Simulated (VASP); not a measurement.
# InSe in VASP: single point with PBEsol+D3(BJ)

Aim: the single point of InSe with PBEsol+D3(BJ).

Everything below comes from runs of VASP 6.6.1. Logs are shortened: lines on timing, memory, paths and dates and some standing lists are left out, and cuts for length are marked.

### 1 The cell of the first run

The cell holds a slab with vacuum, 20 atoms: a = 4.110 Å, b = 11.020 Å, c = 30.323 Å, α = 90.00°, β = 90.00°, γ = 90.00°.

### 2 Single point, PBEsol+D3(BJ)

Contents of INCAR:

```
ALGO = Normal
DIPOL = 0.5 0.5 0.493
EDIFF = 1E-6
ENCUT = 400
GGA = PS
GGA_COMPAT = False
IDIPOL = 3
ISIF = 2
ISMEAR = 0
IVDW = 12
LASPH = True
LCHARG = False
LDIPOL = True
LREAL = False
LWAVE = False
NBANDS = 111
NELM = 120
NELMDL = -8
PREC = Accurate
SIGMA = 0.05
```

Contents of KPOINTS:

```
k-points
0
Gamma
  6 3 1
```

Contents of POSCAR:

```
InSe
1.0
    4.1100000000      0.0000000000      0.0000000000
    0.0000000000     11.0200000000      0.0000000000
    0.0000000000      0.0000000000     30.3232888022
In Se
10 10
Direct
    0.5000000000      0.3762549200      0.3297795323
    0.5000000000      0.6033095100      0.3665264992
    0.0000000000      0.8660371300      0.4057030175
    0.0000000000      0.0930917200      0.4424499936
    0.5000000000      0.3558193500      0.4816265119
    0.5000000000      0.6039900191      0.4980916479
    0.0000000000      0.8561377467      0.5636379211
    0.0000000000      0.0969182947      0.5881944681
    0.5000000000      0.3567623600      0.6169428068
    0.5000000000      0.6077238768      0.6234010744
    0.5000000000      0.8301500500      0.3454197645
    0.5000000000      0.1494143700      0.3508862576
    0.0000000000      0.3199322700      0.4213432590
    0.0000000000      0.6391965900      0.4268097521
    0.5000000000      0.8384977471      0.4971621967
    0.5000000000      0.1206698469      0.4997130024
    0.0000000000      0.3276251783      0.5602413065
    0.0000000000      0.6145541168      0.5614368527
    0.5000000000      0.8338966337      0.6309237786
    0.5000000000      0.1369735186      0.6458951078
```

Potentials or basis: VASP PAW PBE potentials, release 64 (In_d, Se).

Command:

```console
$ cat potpaw_PBE.64/In_d/POTCAR potpaw_PBE.64/Se/POTCAR > POTCAR
$ mpirun -np 1 vasp_std > vasp.out
```

OUTCAR:

```text
EDIFF = 1E-6
   ENCUT = 400
   GGA = PS
   ISIF = 2
   ISMEAR = 0
   IVDW = 12
   LASPH = True
   LREAL = False
   NELM = 120
   NELMDL = -8
   PREC = Accurate
 IVDW          = 12

 ion  position               nearest neighbor table
   1  0.500  0.376  0.330-  12 2.58   2 2.74
   2  0.500  0.603  0.367-  11 2.58   1 2.74  14 2.78  14 2.78   3 3.74   3 3.74   6 3.99
   3  0.000  0.866  0.406-  14 2.58   4 2.74  11 2.78  11 2.78   2 3.74   2 3.74
   4  0.000  0.093  0.442-  13 2.58  16 2.71  16 2.71   3 2.74   5 3.74   5 3.74
   5  0.500  0.356  0.482-  16 2.65  13 2.78  13 2.78   6 2.78  17 3.16  17 3.16   4 3.74   4 3.74

   6  0.500  0.604  0.498-  15 2.58   5 2.78  18 2.82  18 2.82  14 3.01  14 3.01  10 3.80   7 3.99
                             7 3.99   2 3.99
   7  0.000  0.856  0.564-  18 2.66   8 2.76  15 2.89  15 2.89  19 2.91  19 2.91  10 3.87  10 3.87
                             6 3.99   6 3.99
   8  0.000  0.097  0.588-  17 2.68  20 2.73  20 2.73   7 2.76  16 3.39  16 3.39   9 3.63   9 3.63

   9  0.500  0.357  0.617-  20 2.58  17 2.70  17 2.70  10 2.77   8 3.63   8 3.63
  10  0.500  0.608  0.623-  19 2.50   9 2.77  18 2.79  18 2.79   6 3.80   7 3.87   7 3.87
  11  0.500  0.830  0.345-   2 2.58   3 2.78   3 2.78
  12  0.500  0.149  0.351-   1 2.58
  13  0.000  0.320  0.421-   4 2.58   5 2.78   5 2.78
  14  0.000  0.639  0.427-   3 2.58   2 2.78   2 2.78   6 3.01   6 3.01
  15  0.500  0.838  0.497-   6 2.58   7 2.89   7 2.89
  16  0.500  0.121  0.500-   5 2.65   4 2.71   4 2.71   8 3.39   8 3.39
  17  0.000  0.328  0.560-   8 2.68   9 2.70   9 2.70   5 3.16   5 3.16
  18  0.000  0.615  0.561-   7 2.66  10 2.79  10 2.79   6 2.82   6 2.82
  19  0.500  0.834  0.631-  10 2.50   7 2.91   7 2.91
  20  0.500  0.137  0.646-   9 2.58   8 2.73   8 2.73

  LATTYP: Found a simple orthorhombic cell.
 ALAT       =     4.1100000000
 B/A-ratio  =     2.6812652068
 C/A-ratio  =     7.3779291490

  Lattice vectors:

 A1 = (   4.1100000000,   0.0000000000,   0.0000000000)
 A2 = (   0.0000000000,  11.0200000000,   0.0000000000)
 A3 = (   0.0000000000,   0.0000000000,  30.3232888022)

Analysis of symmetry for initial positions (statically):
=====================================================================
 Subroutine PRICEL returns:
 Original cell was already a primitive cell.

 Routine SETGRP: Setting up the symmetry group for a
 simple orthorhombic supercell.

 Subroutine GETGRP returns: Found  2 space group operations
 (whereof  2 operations were pure point group operations)
 out of a pool of  8 trial point group operations.

The static configuration has the point symmetry C_1h.

Analysis of symmetry for dynamics (positions and initial velocities):
=====================================================================
 Subroutine PRICEL returns:
 Original cell was already a primitive cell.

 Routine SETGRP: Setting up the symmetry group for a
 simple orthorhombic supercell.

 Subroutine GETGRP returns: Found  2 space group operations
 (whereof  2 operations were pure point group operations)
 out of a pool of  8 trial point group operations.

The dynamic configuration has the point symmetry C_1h.

 Subroutine INISYM returns: Found  2 space group operations
 (whereof  2 operations are pure point group operations),
 and found     1 'primitive' translations

----------------------------------------------------------------------------------------

                                     Primitive cell

  volume of cell :    1373.4085

  direct lattice vectors                    reciprocal lattice vectors
     4.110000000  0.000000000  0.000000000     0.243309002  0.000000000  0.000000000
     0.000000000 11.020000000  0.000000000     0.000000000  0.090744102  0.000000000
     0.000000000  0.000000000 30.323288802     0.000000000  0.000000000  0.032977953

  length of vectors
     4.110000000 11.020000000 30.323288802     0.243309002  0.090744102  0.032977953

  position of ions in fractional coordinates (direct lattice)
     0.500000000  0.376254920  0.329779532
     0.500000000  0.603309510  0.366526499
     0.000000000  0.866037130  0.405703018
     0.000000000  0.093091720  0.442449994
     0.500000000  0.355819350  0.481626512
     0.500000000  0.603990019  0.498091648
[... 12 lines left out ...]
     0.500000000  0.833896634  0.630923779
     0.500000000  0.136973519  0.645895108

  ion indices of the primitive-cell ions
   primitive index   ion index
                 1           1
                 2           2
                 3           3
                 4           4
                 5           5
                 6           6
[... 12 lines left out ...]
                19          19
                20          20

----------------------------------------------------------------------------------------

 KPOINTS: k-points

Automatic generation of k-mesh.
 Grid dimensions read from file:
 generate k-points for:    6    3    1

 Generating k-lattice:

  Cartesian coordinates                     Fractional coordinates (reciprocal lattice)
     0.040551500  0.000000000  0.000000000     0.166666667  0.000000000  0.000000000
     0.000000000  0.030248034  0.000000000     0.000000000  0.333333333  0.000000000
     0.000000000  0.000000000  0.032977953     0.000000000  0.000000000  1.000000000

  Length of vectors
     0.040551500  0.030248034  0.032977953

  Shift w.r.t. Gamma in fractional coordinates (k-lattice)
     0.000000000  0.000000000  0.000000000

 Subroutine IBZKPT returns following result:
 ===========================================

 Found      8 irreducible k-points:

 Following reciprocal coordinates:
            Coordinates               Weight
  0.000000  0.000000  0.000000      1.000000
  0.166667  0.000000  0.000000      2.000000
  0.333333  0.000000  0.000000      2.000000
  0.500000  0.000000  0.000000      1.000000
  0.000000  0.333333  0.000000      2.000000
  0.166667  0.333333  0.000000      4.000000
  0.333333  0.333333  0.000000      4.000000
  0.500000  0.333333  0.000000      2.000000
   k-points           NKPTS =      8   k-points in BZ     NKDIM =      8   number of bands    NBANDS=    111
   number of dos      NEDOS =    301   number of ions     NIONS =     20
   total plane-waves  NPLWV = 403200
   dimension x,y,z NGX =    28 NGY =   72 NGZ =  200
   dimension x,y,z NGXF=    56 NGYF=  144 NGZF=  400
   ions per type =              10  10
   NGX,Y,Z   is equivalent  to a cutoff of  11.33, 10.86, 10.96 a.u.
   NGXF,Y,Z  is equivalent  to a cutoff of  22.65, 21.72, 21.93 a.u.
 SYSTEM =  unknown system
   PREC   = accura    normal or accurate (medium, high low for compatibility)
   ISTART =      0    job   : 0-new  1-cont  2-samecut
   ICHARG =      2    charge: 1-file 2-atom 10-const
   ISPIN  =      1    spin polarized calculation?
   LNONCOLLINEAR =      F non collinear calculations
   LSORBIT =      F    spin-orbit coupling
   LASPH  =      T    aspherical Exc in radial PAW
   ENCUT  =  400.0 eV  29.40 Ry    5.42 a.u.   6.70 17.97 49.45*2*pi/ulx,y,z
   NELM   =    120;   NELMIN=  2; NELMDL= -8     # of ELM steps
   EDIFF  = 0.1E-05   stopping-criterion for ELM
   LREAL  =      F    real-space projection
[... 7 lines left out ...]
   TEBEG  =    0.0;   TEEND  =   0.0 temperature during run
   PSTRESS=    0.0 pullay stress
   NELECT =     190.0000    total number of electrons
   NUPDOWN=      -1.0000    fix difference up-down
   EMIN   =  10.00;   EMAX   =-10.00  energy-range for DOS
   EFERMI =   0.00;   METHOD = LEGACY
   ISMEAR =     0;   SIGMA  =   0.05  broadening in eV -4-tet -1-fermi 0-gaus
   EFERMI_NEDOS =   21; number of points for ismear=-14 and -15
   IALGO  =     38    algorithm
   IMIX   =      4    mixing-type and parameters
     AMIX     =   0.40;   BMIX     =  1.00
     AMIX_MAG =   1.60;   BMIX_MAG =  1.00
  volume/ion in A,a.u.               =      68.67       463.41
  Fermi-wavevector in a.u.,A,eV,Ry     =   0.846693  1.600018  9.753874  0.716890
  Thomas-Fermi vector in A             =   1.962081
   LORBIT       =      0    0 simple, 1 ext, 2 COOP (PROOUT), +10 PAW based schemes
   GGA     = PS    functional components
   LHFCALC =     F    Hartree Fock is set to
   AEXX    =    0.0000 exact exchange contribution
   IVDW    =    12    specifies the selected vdW correction
   LEPSILON=     F    determine dielectric tensor
   LRPA    =     F    only Hartree local field effects (RPA)
 non-spin polarized calculation
 Gauss-broadening in eV      SIGMA  =   0.05
  energy-cutoff  :      400.00
  volume of cell :     1373.41
 maximum number of plane-waves:     24998
 NGX is ok and might be reduce to    28
   NGX = 13   NGY = 35   NGZ = 99

 number of electron     189.9999935 magnetization

 dipolmoment           0.000000      0.000000      0.103590 electrons x Angstroem

 Free energy of the ion-electron system (eV)
  ---------------------------------------------------
  ext. energy  EPLUGINS =         0.00000000
  ---------------------------------------------------
  free energy    TOTEN  =       -73.57914291 eV

  energy without entropy =      -73.57197184  energy(sigma->0) =      -73.57555738

 E-fermi :  -0.8886     XC(G=0):  -4.0748

 val. band max:       -0.9131454597   @ k =   0.0000   0.0000   0.0000
 cond. band min:      -0.8580729059   @ k =   0.0000   0.3333   0.0000
 fundamental gap:      0.0550725538
 Fermi energy:        -0.8886227717

 k-point     1 :       0.0000    0.0000    0.0000
  band No.  band energies     occupation
      1     -16.3451      2.00000
      2     -16.1803      2.00000
      3     -16.1214      2.00000
      4     -16.0752      2.00000
      5     -15.9975      2.00000
      6     -15.9939      2.00000
[... 99 lines left out ...]
    106       1.8377      0.00000
    107       1.9199      0.00000

 k-point     2 :       0.1667    0.0000    0.0000
  band No.  band energies     occupation
      1     -16.3399      2.00000
      2     -16.1833      2.00000
      3     -16.1132      2.00000
      4     -16.1032      2.00000
      5     -16.0182      2.00000
      6     -15.9858      2.00000
[... 99 lines left out ...]
    106       1.9260      0.00000
    107       2.0642      0.00000

 k-point     3 :       0.3333    0.0000    0.0000
  band No.  band energies     occupation
      1     -16.3282      2.00000
      2     -16.2103      2.00000
      3     -16.1433      2.00000
      4     -16.0914      2.00000
      5     -16.0418      2.00000
      6     -15.9681      2.00000
[... 99 lines left out ...]
    106       1.9533      0.00000
    107       2.0699      0.00000

 k-point     4 :       0.5000    0.0000    0.0000
  band No.  band energies     occupation
      1     -16.3200      2.00000
      2     -16.2388      2.00000
      3     -16.1501      2.00000
      4     -16.0672      2.00000
      5     -16.0521      2.00000
      6     -16.0021      2.00000
[... 99 lines left out ...]
    106       1.9785      0.00000
    107       2.2005      0.00000

 k-point     5 :       0.0000    0.3333    0.0000
  band No.  band energies     occupation
      1     -16.3447      2.00000
      2     -16.1812      2.00000
      3     -16.1148      2.00000
      4     -16.0752      2.00000
      5     -15.9971      2.00000
      6     -15.9938      2.00000
[... 99 lines left out ...]
    106       2.0594      0.00000
    107       2.1520      0.00000

 k-point     6 :       0.1667    0.3333    0.0000
  band No.  band energies     occupation
      1     -16.3395      2.00000
      2     -16.1840      2.00000
      3     -16.1067      2.00000
      4     -16.1034      2.00000
      5     -16.0179      2.00000
      6     -15.9860      2.00000
[... 99 lines left out ...]
    106       2.1394      0.00000
    107       2.1729      0.00000

 k-point     7 :       0.3333    0.3333    0.0000
  band No.  band energies     occupation
      1     -16.3278      2.00000
      2     -16.2103      2.00000
      3     -16.1445      2.00000
      4     -16.0850      2.00000
      5     -16.0419      2.00000
      6     -15.9682      2.00000
[... 99 lines left out ...]
    106       1.9839      0.00000
    107       2.2746      0.00000

 k-point     8 :       0.5000    0.3333    0.0000
  band No.  band energies     occupation
      1     -16.3195      2.00000
      2     -16.2385      2.00000
      3     -16.1515      2.00000
      4     -16.0620      2.00000
      5     -16.0521      2.00000
      6     -15.9897      2.00000
[... 99 lines left out ...]
    106       1.8195      0.00000
    107       2.0427      0.00000
 [bands above 107 left out]

------------------------ aborting loop because EDIFF is reached ----------------------------------------

 vacuum level on the upper side and lower side of the slab       (xc-potential included)         0.091        -0.314

 Edisp (eV)   -5.16658

 E8    (eV) :    -3.5930

  FORCE on cell =-STRESS in cart. coord.  units (eV):
  Direction    XX          YY          ZZ          XY          YZ          ZX
  --------------------------------------------------------------------------------------
  -------------------------------------------------------------------------------------
  Total      -4.84703     1.17699    -3.99285     0.00000     1.67504     0.00000
  in kB      -5.65440     1.37305    -4.65794     0.00000     1.95405     0.00000
  external pressure =       -2.98 kB  Pullay stress =        0.00 kB

 VOLUME and BASIS-vectors are now :
 -----------------------------------------------------------------------------
  energy-cutoff  :      400.00
  volume of cell :     1373.41
      direct lattice vectors                 reciprocal lattice vectors
     4.110000000  0.000000000  0.000000000     0.243309002  0.000000000  0.000000000
     0.000000000 11.020000000  0.000000000     0.000000000  0.090744102  0.000000000
     0.000000000  0.000000000 30.323288802     0.000000000  0.000000000  0.032977953

 POSITION                                       TOTAL-FORCE (eV/Angst)
 -----------------------------------------------------------------------------------
      2.05500      4.14633     10.00000         0.000000     -1.937870      0.926996
      2.05500      6.64847     11.11429         0.000000      0.747701      0.636517
      0.00000      9.54373     12.30225         0.000000      0.516000     -0.501105
      0.00000      1.02587     13.41654         0.000000     -0.100041     -0.237809
      2.05500      3.92113     14.60450         0.000000     -0.068357     -0.591809
      2.05500      6.65597     15.10378         0.000000     -0.001848     -0.006967
[... 12 lines left out ...]
      2.05500      9.18954     19.13168         0.000000      0.009820      0.005676
      2.05500      1.50945     19.58566         0.000000     -0.010297      0.019400
 -----------------------------------------------------------------------------------
    total drift:                                0.000000     -0.001141     -0.000892

  FREE ENERGIE OF THE ION-ELECTRON SYSTEM (eV)
  ---------------------------------------------------
  free  energy   TOTEN  =       -78.7457228244 eV

  energy  without entropy=      -78.7385517546  energy(sigma->0) =      -78.74213729

 vacuum level on the upper side and lower side of the slab         3.740         3.328
```

Run time: 81 min. Hardware: 1 thread of Intel Xeon 8259CL, shared host; peak memory 1.1 GiB.

Results:

```yaml
Free_energy: -78.7457 eV
Largest_force: 2.148 eV/Å
Band_gap_on_the_k_mesh: 0.06 eV (least direct gap 0.06 eV)
Dispersion_energy_per_atom: -0.258 eV
```

Forces in eV/Å, atoms in the order of the input:
```
In   0.000 -1.938  0.927
In   0.000  0.748  0.637
In   0.000  0.516 -0.501
In   0.000 -0.100 -0.238
In   0.000 -0.068 -0.592
In   0.000 -0.002 -0.007
In   0.000  0.012  0.001
In   0.000 -0.012 -0.009
In   0.000  0.014  0.009
In   0.000 -0.016  0.012
Se   0.000  0.246  0.171
Se   0.000  0.605 -0.511
Se   0.000  0.943  0.326
Se   0.000 -0.952 -0.246
Se   0.000  0.011 -0.011
Se   0.000 -0.009  0.011
Se   0.000  0.012 -0.006
Se   0.000 -0.009  0.002
Se   0.000  0.010  0.006
Se   0.000 -0.010  0.019
```

Levels at points of the mesh, in eV from the valence-band top:
```tsv
k point	band 93	band 94	band 95	band 96	band 97	band 98
(0.00, 0.00, 0.00)	-0.68	-0.29	0.00	0.19	0.90	1.29
(0.50, 0.00, 0.00)	-1.00	-0.75	-0.52	0.21	0.53	1.35
```

Caveat: semilocal functionals underestimate gaps, and a narrow one can read as zero; the PAW data sets were made with another functional, which shifts forces and pressure a little; spin-orbit coupling is left out, which moves the levels of the heavy elements.
